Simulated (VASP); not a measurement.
# NaF (P4/mmm) in VASP: single point with HSE06

Aim: the single point of NaF with HSE06.

Program: VASP 6.6.1. These are calculated values, not measurements. Logs are shortened: lines on timing, memory, paths and dates and some standing lists are left out, and cuts for length are marked.

**1. The cell of the first run**

Symmetry: P4/mmm, No. 123, tetragonal system. The conventional cell has a = 2.685 Å, b = 2.685 Å, c = 2.793 Å, α = 90.00°, β = 90.00°, γ = 90.00°. Na (site symmetry 4/mmm) has 8 F at 2.36 Å and 6 Na at 2.69 to 2.79 Å within 3.1 Å. Within 3.1 Å of F (site symmetry 4/mmm) lie 8 Na at 2.36 Å and 6 F at 2.69 to 2.79 Å.

**2. Single point, HSE06 (biaxial xy strain -3.9%)**

File POSCAR:

```
NaF
1.0
    2.6853773406      0.0000000000      0.0000000000
    0.0000000000      2.6853773406      0.0000000000
    0.0000000000      0.0000000000      2.7934852186
Na F
1 1
Direct
    0.0000000000      0.0000000000      0.0000000000
    0.5000000000      0.5000000000      0.5000000000
```

File INCAR.step1:

```
PREC     = Accurate       # precision mode
ENCUT    = 520            # plane-wave cutoff, eV
EDIFF    = 1E-5           # SCF threshold, eV
ISMEAR   = 0              # smearing method
SIGMA    = 0.01           # smearing width, eV
LREAL    = F              # projectors in reciprocal space
LASPH    = T              # aspherical terms in the spheres
NELM     = 100            # most SCF steps
ALGO     = Normal         # electronic algorithm
ISIF     = 2              # what is computed and relaxed
LWAVE    = T              # write WAVECAR
NBANDS   = 14             # bands
GGA      = PE             # functional
```

File INCAR.step2:

```
PREC     = Accurate       # precision mode
ENCUT    = 520            # plane-wave cutoff, eV
EDIFF    = 1E-6           # SCF threshold, eV
ISMEAR   = 0              # smearing method
SIGMA    = 0.01           # smearing width, eV
LREAL    = F              # projectors in reciprocal space
LASPH    = T              # aspherical terms in the spheres
NELM     = 100            # most SCF steps
ALGO     = Normal         # electronic algorithm
ISIF     = 2              # what is computed and relaxed
LWAVE    = F              # write WAVECAR
LCHARG   = T              # write CHGCAR
GGA      = PE             # functional
LHFCALC  = T              # exact exchange
HFSCREEN = 0.2079         # screening, 1/A
PRECFOCK = Normal       
LELF     = T              # ELF
LVHAR    = T            
NBANDS   = 14             # bands
ISTART   = 1
```

File KPOINTS:

```
regular mesh
0
Gamma
  6 6 6
```

Potentials or basis: VASP PAW PBE potentials, release 64 (Na_pv, F).

Started as:

```bash
$ cat potpaw_PBE.64/Na_pv/POTCAR potpaw_PBE.64/F/POTCAR > POTCAR
$ cp INCAR.step1 INCAR
$ mpirun -np 1 vasp_std > vasp.out
$ cp INCAR.step2 INCAR
$ mpirun -np 1 vasp_std > vasp.out
```

OUTCAR:

```text
PREC = Accurate
   ENCUT = 520
   EDIFF = 1E-6
   ISMEAR = 0
   LREAL = F
   LASPH = T
   NELM = 100
   ISIF = 2
   GGA = PE
   LHFCALC = T
   HFSCREEN = 0.2079
   PRECFOCK = Normal
   ISTART = 1

 ion  position               nearest neighbor table
   1  0.000  0.000  0.000-
   2  0.500  0.500  0.500-

  LATTYP: Found a simple tetragonal cell.
 ALAT       =     2.6853773406
 C/A-ratio  =     1.0402579840

  Lattice vectors:

 A1 = (   2.6853773406,   0.0000000000,   0.0000000000)
 A2 = (   0.0000000000,   2.6853773406,   0.0000000000)
 A3 = (   0.0000000000,   0.0000000000,   2.7934852186)

Analysis of symmetry for initial positions (statically):
=====================================================================
 Subroutine PRICEL returns:
 Original cell was already a primitive cell.

 Routine SETGRP: Setting up the symmetry group for a
 simple tetragonal supercell.

 Subroutine GETGRP returns: Found 16 space group operations
 (whereof 16 operations were pure point group operations)
 out of a pool of 16 trial point group operations.

The static configuration has the point symmetry D_4h.

Analysis of symmetry for dynamics (positions and initial velocities):
=====================================================================
 Subroutine PRICEL returns:
 Original cell was already a primitive cell.

 Routine SETGRP: Setting up the symmetry group for a
 simple tetragonal supercell.

 Subroutine GETGRP returns: Found 16 space group operations
 (whereof 16 operations were pure point group operations)
 out of a pool of 16 trial point group operations.

The dynamic configuration has the point symmetry D_4h.

 Subroutine INISYM returns: Found 16 space group operations
 (whereof 16 operations are pure point group operations),
 and found     1 'primitive' translations

----------------------------------------------------------------------------------------

                                     Primitive cell

  volume of cell :      20.1445

  direct lattice vectors                    reciprocal lattice vectors
     2.685377341  0.000000000  0.000000000     0.372387145  0.000000000  0.000000000
     0.000000000  2.685377341  0.000000000     0.000000000  0.372387145  0.000000000
     0.000000000  0.000000000  2.793485219     0.000000000  0.000000000  0.357975762

  length of vectors
     2.685377341  2.685377341  2.793485219     0.372387145  0.372387145  0.357975762

[... 97 lines left out ...]
   IALGO  =     38    algorithm
   IMIX   =      1    mixing-type and parameters
     AMIX     =   0.40;   BMIX     =  1.00
     AMIX_MAG =   1.60;   BMIX_MAG =  1.00
  volume/ion in A,a.u.               =      10.07        67.97
  Fermi-wavevector in a.u.,A,eV,Ry     =   1.450102  2.740295 28.610268  2.102795
  Thomas-Fermi vector in A             =   2.567752
   LORBIT       =      0    0 simple, 1 ext, 2 COOP (PROOUT), +10 PAW based schemes
   GGA     = PE    functional components
   LHFCALC =     T    Hartree Fock is set to
   PRECFOCK=normal    Normal, Fast or Accurate (Low or Medium for compatibility)
   ENCUT4O =  -1.0   cutoff for four orbital integrals eV
   NKREDX  =     1    reduce k-point grid by
   NKREDY  =     1    reduce k-point grid by
   NKREDZ  =     1    reduce k-point grid by
   AEXX    =    0.2500 exact exchange contribution
   HFSCREEN=    0.2079 screening length (either q_TF or 0.3 A-1)
   HFSCREENC=   0.2079 screening length for correlation (either q_TF or 0.3 A-1)
   ENCUTFOCK=  -1.0 apply spherical cutoff to Coloumb kernel
   IVDW    =     0    specifies the selected vdW correction
   LEPSILON=     F    determine dielectric tensor
   LRPA    =     F    only Hartree local field effects (RPA)
 non-spin polarized calculation
 Gauss-broadening in eV      SIGMA  =   0.01
  energy-cutoff  :      520.00
  volume of cell :       20.14
 maximum number of plane-waves:       554
 NGX is ok and might be reduce to    20

 number of electron      13.9999978 magnetization

 Free energy of the ion-electron system (eV)
  ---------------------------------------------------
  ext. energy  EPLUGINS =         0.00000000
  ---------------------------------------------------
  free energy    TOTEN  =        -9.92538655 eV

  energy without entropy =       -9.92538655  energy(sigma->0) =       -9.92538655

 E-fermi :  -1.6320     XC(G=0):  -8.4362

 val. band max:       -1.7247864261   @ k =   0.5000   0.0000   0.5000
 cond. band min:       7.0664509673   @ k =   0.0000   0.0000   0.0000
 fundamental gap:      8.7912373934
 Fermi energy:        -1.6319922454

 k-point     1 :       0.0000    0.0000    0.0000
  band No.  band energies     occupation
      1     -23.5372      2.00000
      2     -23.1819      2.00000
      3     -23.1589      2.00000
      4     -23.1589      2.00000
      5      -2.3880      2.00000
      6      -2.0876      2.00000
      7      -2.0876      2.00000
      8       7.0665      0.00000
      9      16.3190      0.00000
     10      17.1058      0.00000
     11      25.4775      0.00000
     12      26.7709      0.00000
     13      26.7709      0.00000
     14      33.1652      0.00000
[... 377 lines left out ...]
      1     -23.7882      2.00000
      2     -23.3439      2.00000
      3     -23.1011      2.00000
      4     -22.6452      2.00000
      5      -4.2883      2.00000
      6      -3.5455      2.00000
      7      -1.7767      2.00000
      8      13.1789      0.00000
      9      14.6327      0.00000
     10      17.5496      0.00000
     11      19.3664      0.00000
     12      25.9488      0.00000
     13      26.2668      0.00000
     14      30.1178      0.00000

 [... further k-points ...]

------------------------ aborting loop because EDIFF is reached ----------------------------------------

  FORCE on cell =-STRESS in cart. coord.  units (eV):
  Direction    XX          YY          ZZ          XY          YZ          ZX
  --------------------------------------------------------------------------------------
  -------------------------------------------------------------------------------------
  Total        1.3110467      1.3110467      0.3545529      0.0000000      0.0000000      0.0000000
  in kB      104.2729690    104.2729690     28.1990585      0.0000000      0.0000000      0.0000000
  external PRESSURE =      78.9149989 kB  Pullay stress =       0.0000000 kB

 VOLUME and BASIS-vectors are now :
 -----------------------------------------------------------------------------
  energy-cutoff  :      520.00
  volume of cell :       20.14
      direct lattice vectors                 reciprocal lattice vectors
     2.685377341  0.000000000  0.000000000     0.372387145  0.000000000  0.000000000
     0.000000000  2.685377341  0.000000000     0.000000000  0.372387145  0.000000000
     0.000000000  0.000000000  2.793485219     0.000000000  0.000000000  0.357975762

 POSITION                                       TOTAL-FORCE (eV/Angst)
 -----------------------------------------------------------------------------------
      0.00000      0.00000      0.00000         0.000000      0.000000      0.000000
      1.34269      1.34269      1.39674         0.000000      0.000000      0.000000
 -----------------------------------------------------------------------------------
    total drift:                                0.000000     -0.000000      0.000000

  FREE ENERGIE OF THE ION-ELECTRON SYSTEM (eV)
  ---------------------------------------------------
  free  energy   TOTEN  =        -9.9253865466 eV

  energy  without entropy=       -9.9253865466  energy(sigma->0) =       -9.92538655
```

OSZICAR.step1:

```text
N       E                     dE             d eps       ncg     rms          rms(c)
DAV:   1     0.107311136519E+03    0.10731E+03   -0.76730E+03  1152   0.130E+03
DAV:   2    -0.384943854952E+01   -0.11116E+03   -0.10302E+03  1252   0.347E+02
DAV:   3    -0.900150995110E+01   -0.51521E+01   -0.51383E+01  1288   0.679E+01
DAV:   4    -0.903710665880E+01   -0.35597E-01   -0.35596E-01  1276   0.597E+00
DAV:   5    -0.903738782990E+01   -0.28117E-03   -0.28117E-03  1348   0.541E-01    0.523E+00
DAV:   6    -0.818014261569E+01    0.85725E+00   -0.23963E+00  1322   0.152E+01    0.164E+00
DAV:   7    -0.815339091984E+01    0.26752E-01   -0.36263E-02  1168   0.297E+00    0.101E+00
DAV:   8    -0.813979864259E+01    0.13592E-01   -0.21366E-02  1186   0.378E+00    0.119E-01
DAV:   9    -0.814023374510E+01   -0.43510E-03   -0.33811E-03  1372   0.542E-01    0.731E-02
DAV:  10    -0.814018913923E+01    0.44606E-04   -0.29329E-04  1174   0.213E-01    0.542E-03
DAV:  11    -0.814018897303E+01    0.16620E-06   -0.11718E-05  1212   0.799E-02
   1 F= -.81401890E+01 E0= -.81401890E+01  d E =-.470400E-24
```

Run time: 18 min. Hardware: 1 thread of AMD EPYC 7R13 (Zen 3), shared host; peak memory 0.2 GiB.

Results:

```
Free energy            : -9.9254 eV
Pressure               : 7.9 GPa
Band gap on the k mesh : 8.79 eV (least direct gap 9.15 eV)
```

Levels at points of the mesh, in eV from the valence-band top:
```tsv
k point	band 3	band 4	band 5	band 6	band 7	band 8	band 9	band 10	band 11	band 12
(0.00, 0.00, 0.00)	-21.43	-21.43	-0.66	-0.36	-0.36	8.79	18.04	18.83	27.20	28.50
(0.50, 0.00, 0.00)	-21.39	-20.56	-3.14	-0.50	-0.20	13.79	15.23	22.98	24.09	26.27
(0.50, 0.50, 0.00)	-21.38	-21.08	-2.25	-2.25	-0.21	14.91	18.29	18.85	18.85	26.36
(0.00, 0.00, 0.50)	-21.40	-20.54	-3.12	-0.26	-0.26	13.83	14.71	23.07	24.41	27.44
(0.50, 0.00, 0.50)	-21.37	-21.16	-2.36	-2.21	0.00	14.62	18.36	18.82	18.91	27.40
(0.50, 0.50, 0.50)	-21.61	-20.82	-2.09	-2.09	-1.96	17.31	17.33	17.33	22.48	23.36
```

Caveat: the cell differs from its parent crystal (biaxial xy strain -3.9%); the stress differs along the axes, from 3 to 10 GPa; the structure was generated, so it needn't be the stable form of NaF; the PAW data sets were made with another functional, which shifts forces and pressure a little. A k mesh can miss the band edges.
